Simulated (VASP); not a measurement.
Wanted: the native input for a VASP 6.6.1 run.

| Quantity | Value |
| --- | --- |
| Task | single point |
| Functional | LDA |
| Potentials or basis | VASP PAW LDA potentials, release 64 (B, N) |
| Cutoff | 520 eV |
| k mesh | 15 × 15 × 15 |
| Occupations | fermi-dirac, width 0.1 eV |
| Spin | no spin polarisation |
| Dipole correction | no |
| k mesh for the DOS | 23 × 23 × 23 |
| Occupations for the DOS | tetrahedron |
| Further INCAR settings | ALGO = Normal; EDIFF = 1e-06 |

Crystal: BN (zincblende type).

```
CELL_PARAMETERS angstrom
0.00000 1.79031 1.79031
1.79031 0.00000 1.79031
1.79031 1.79031 0.00000
ATOMIC_POSITIONS crystal
B 0.00000 0.00000 0.00000
N 0.25000 0.25000 0.25000
```

These files were run (other wordings do the same):

POSCAR

```
BN
1.0
    0.0000000000      1.7903078712      1.7903078712
    1.7903078712      0.0000000000      1.7903078712
    1.7903078712      1.7903078712      0.0000000000
B N
1 1
Direct
    0.0000000000      0.0000000000      0.0000000000
    0.2500000000      0.2500000000      0.2500000000
```

INCAR.step1

```
SYSTEM = BN
PREC = Accurate ; ENCUT = 520
EDIFF = 1E-6 ; ISMEAR = -1
SIGMA = 0.1 ; LREAL = .FALSE.
LASPH = .TRUE. ; NELM = 120
ALGO = Normal ; ISIF = 2
LWAVE = .FALSE. ; LCHARG = .TRUE.
GGA = CA ; NBANDS = 11
GGA_COMPAT = .FALSE. ; NEDOS = 2001
LORBIT = 11
```

KPOINTS.step1

```
Automatic mesh
0
G
  15 15 15
  0 0 0
```

INCAR.step2

```
SYSTEM = BN
PREC = Accurate ; ENCUT = 520
EDIFF = 1E-6 ; ISMEAR = -5
SIGMA = 0.1 ; LREAL = .FALSE.
LASPH = .TRUE. ; NELM = 120
ALGO = Normal ; ISIF = 2
LWAVE = .FALSE. ; LCHARG = .FALSE.
GGA = CA ; LORBIT = 10
NEDOS = 2001 ; ICHARG = 11
GGA_COMPAT = .FALSE.
```

KPOINTS.step2

```
Automatic mesh
0
G
  23 23 23
  0 0 0
```

Potentials or basis: VASP PAW LDA potentials, release 64 (B, N).

Run with:

```bash
$ cat potpaw_LDA.64/B/POTCAR potpaw_LDA.64/N/POTCAR > POTCAR
$ cp INCAR.step1 INCAR
$ cp KPOINTS.step1 KPOINTS
$ mpirun -np 1 vasp_std > vasp.out
$ cp INCAR.step2 INCAR
$ cp KPOINTS.step2 KPOINTS
$ mpirun -np 1 vasp_std > vasp.out
```

Results of the run:

```json
{
 "Valence electrons inside the program's atomic spheres": "B 2.10; N 3.97"
}
```

Run time: 29 s on 1 thread of Intel Xeon 8259CL (shared host), peak memory 0.14 GiB.
